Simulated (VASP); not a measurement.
Input of a VASP 6.6.1 run:

INCAR

```
SYSTEM = B18SeN17
ALGO = Normal
EDIFF = 1E-6
ENCUT = 520
GGA = PE
GGA_COMPAT = .False.
ISIF = 2
ISMEAR = 0
LASPH = .True.
LCHARG = .False.
LREAL = Auto
LWAVE = .False.
NBANDS = 96
NELECT = 146.0
NELM = 120
PREC = Accurate
SIGMA = 0.01
```

Contents of KPOINTS:

```
Automatic mesh
0
Gamma
  1 1 1
  0.25 0.25 0.25
```

POSCAR

```
B18SeN17
1.0
    7.4650312844      0.0000000000      0.0000000000
   -3.7325156422      6.4649067324      0.0000000000
    0.0000000000      0.0000000000      6.4954828762
B N Se
18 17 1
Direct
    0.2089807679      0.1868681279      0.2422509924
    0.1221017930      0.1436743186      0.7542358616
    0.2047483542      0.5183531747      0.2126437379
    0.1214811467      0.4787539709      0.7521182867
    0.2042405170      0.8511449734      0.2156256310
    0.1214116662      0.8080661011      0.7553241754
    0.5330519506      0.1663515799      0.2747361469
    0.4580032631      0.1440663361      0.7764574513
    0.5339669773      0.5324674818      0.2701601773
    0.4579649165      0.4796258671      0.7736461911
    0.5393526343      0.8523843633      0.2200452841
    0.4556423662      0.8104756263      0.7459214823
    0.8779047353      0.1887567008      0.2190891226
    0.7872575629      0.1446005149      0.7641235326
    0.8746571278      0.5202518658      0.1318071234
    0.7931282950      0.4795213649      0.8705630478
    0.8779234224      0.8548563705      0.2184231679
    0.7868064792      0.8078168375      0.7632330488
    0.0114759040      0.2546397546      0.7497927798
    0.3162421427      0.0717683695      0.2466788269
    0.0131231900      0.5886706079      0.7705724048
    0.3171300698      0.4099184240      0.2400073329
    0.0110076285      0.9208777791      0.7506436182
    0.3178661709      0.7417004127      0.2167250641
    0.3445805186      0.2546307850      0.7745102555
    0.6524404368      0.0727351555      0.2325339410
    0.3458364201      0.5879044594      0.7421399514
    0.3454963030      0.9219503534      0.7484646049
    0.6528038090      0.7463661453      0.2267934832
    0.6768162634      0.2501274518      0.8018812469
    0.9872833048      0.0772748715      0.2327251259
    0.6764030657      0.5908577318      0.8014873026
    0.9875518897      0.4068129170      0.1894845466
    0.6781315381      0.9211039724      0.7458081818
    0.9879372309      0.7471513896      0.1897083347
    0.6850711034      0.4262596928      0.4128748449
```

Potentials or basis: VASP PAW PBE potentials, release 64 (B, N, Se).

Launch:

```sh
$ cat potpaw_PBE.64/B/POTCAR potpaw_PBE.64/N/POTCAR potpaw_PBE.64/Se/POTCAR > POTCAR
$ mpirun -np 1 vasp_std > vasp.out
```

(1) What does it give for the largest force?

## Answers

(1) 0.370 eV/Å.

Caveat: the cell carries a net charge on a neutralising background, which shifts energy and pressure.

Run time: the PBE single point behind this (36 atoms in its input) took 9 min of wall time on one MPI rank of Intel Xeon 8481C. The host was shared with other jobs, which can slow a run.
